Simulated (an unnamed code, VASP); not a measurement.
## B6Br in VASP and in the unnamed code

```
CELL_PARAMETERS angstrom
4.24456 0.00000 0.00000
0.00000 4.24456 0.00000
0.00000 0.00000 4.24456
ATOMIC_POSITIONS crystal
B 0.19737 0.50000 0.50000
B 0.50000 0.19737 0.50000
B 0.80263 0.50000 0.50000
B 0.50000 0.80263 0.50000
B 0.50000 0.50000 0.19737
B 0.50000 0.50000 0.80263
Br 0.00000 0.00000 0.00000
```

Change from the starting cell: species swapped into the SiB6 type (Pm-3m, No. 221).

Alike in both runs: functional PBE; k mesh 10 × 10 × 10; occupations gaussian, width 0.1 eV; no spin polarisation.

The unnamed code relaxed the structure, and its values are those at the end. VASP's run is a single point on that final structure, the one shown.

|  | VASP | unnamed code |
| --- | --- | --- |
| version | VASP 6.6.1 | unnamed code |
| potentials or method | VASP PAW PBE potentials, release 64 (B, Br) | scalar-relativistic, plane waves, PAW |
| plane-wave cutoff (eV) | 520 | 420 |
| valence electrons in the cell | 25 | 25 |

The unnamed code gave:

- gap on the k mesh at the Fermi level (eV): none
- pressure (GPa): 0.0
- rms of the force components (eV/Å): 0.001

Q: What did VASP give for the same quantities?

A: gap on the k mesh at the Fermi level (eV): none; pressure (GPa): 0.0; rms of the force components (eV/Å): 0.004.

A gap of «none» marks a metal or a gap that the smearing closes.

Run times:

- unnamed code: 5.7 s of wall time on 1 thread of an AMD EPYC 9R45 (Zen 5), started by `dft run input.yaml --threads 1 --pin off --max-ram 2048MiB --backend cpu --events-out ev --progress --plain --runs-dir out`.

Each run was timed once on a host shared with other jobs, which can slow it. The unnamed code's time covers its whole relaxation, of 4 steps. The unnamed code was a development build. These times show the scale of the cost.
